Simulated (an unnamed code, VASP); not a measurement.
# Ge: VASP beside the unnamed code

```
Ge
1.0
     6.51822    0.00000    0.00000
     0.00000    6.51822    0.00000
     0.00000    0.00000    4.40234
Ge
8
Direct
  0.31381 0.93120 0.50000
  0.68619 0.93120 0.00000
  0.68619 0.06880 0.50000
  0.93120 0.68619 0.00000
  0.93120 0.31381 0.50000
  0.31381 0.06880 0.00000
  0.06880 0.31381 0.00000
  0.06880 0.68619 0.50000
```

Alike in both runs: task relaxation of cell and atoms; functional PBE; k mesh 4 × 4 × 4; occupations gaussian, width 0.1 eV; no spin polarisation.

|  | VASP | unnamed code |
| --- | --- | --- |
| version | VASP 6.6.1 | unnamed code |
| potentials or method | VASP PAW PBE potentials, release 64 (Ge_d), cutoff 600 eV | scalar-relativistic, plane waves, PAW |
| valence electrons in the cell | 112 | 112 |

The unnamed code gave:

```
gap on the k mesh at the Fermi level, each at its own relaxed structure (eV) : none
relaxed volume (Å³/atom)                                                     : 27.22
relaxed cell length with the largest relative difference (Å)                 : 6.157
```

Problem. Which values does VASP return?

Solution. gap on the k mesh at the Fermi level, each at its own relaxed structure (eV): none; relaxed volume (Å³/atom): 27.16; relaxed cell length with the largest relative difference (Å): 6.149.

A gap of «none» marks a metal or a gap that the smearing closes.

Noted on VASP's run: the volume moved by over 15 %.

How long it took:

- unnamed code: 6.1 min of wall time on 1 thread of an Arm Neoverse V1, started by `dft run input.yaml --threads 1 --pin off --max-ram 2560MiB --backend cpu --events-out ev --progress --plain --runs-dir out`.

Each time is that of a single run on a host shared with other jobs, which can slow it. The unnamed code's time covers its whole relaxation, of 20 steps. The unnamed code was a development build.
